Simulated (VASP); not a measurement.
Set up this calculation in VASP 6.6.1, as the native input.

| Property | Result |
| --- | --- |
| Task | single point |
| Functional | LDA |
| Potentials or basis | VASP PAW LDA potentials, release 64 (Pb_d) |
| Cutoff | 500 eV |
| k mesh | 14 × 14 × 14 |
| Occupations | gaussian, width 0.1 eV |
| Spin | no spin polarisation |
| Dipole correction | no |
| Further INCAR settings | ALGO = Normal; EDIFF = 1e-06; NBANDS = 13 |

The structure of Pb lies in POSCAR:

```
Pb
1.0
    0.0000000000      2.4649519614      2.4649519614
    2.4649519614      0.0000000000      2.4649519614
    2.4649519614      2.4649519614      0.0000000000
Pb
1
Direct
    0.0000000000      0.0000000000      0.0000000000
```

One way to write it, as run:

INCAR

```
  ALGO = Normal
  EDIFF = 1E-6
  ENCUT = 500
  GGA = CA
  GGA_COMPAT = F
  ISIF = 2
  ISMEAR = 0
  LASPH = T
  LCHARG = F
  LREAL = F
  LWAVE = F
  NBANDS = 13
  NELM = 120
  PREC = Accurate
  SIGMA = 0.1
```

KPOINTS

```
k-points
0
Gamma
  14 14 14
```

Potentials or basis: VASP PAW LDA potentials, release 64 (Pb_d).

Run with:

```console
$ cat potpaw_LDA.64/Pb_d/POTCAR > POTCAR
$ mpirun -np 1 vasp_std > vasp.out
```

It gave:

```
Pressure               : -1.4 GPa
Band gap on the k mesh : zero (bands 7 and 8 overlap by 9.02 eV)
```

Caveat: spin-orbit coupling is left out, which moves the levels of the heavy elements.

It took 37 s on 1 thread of Intel Xeon 8481C (shared host), peak memory 0.16 GiB.
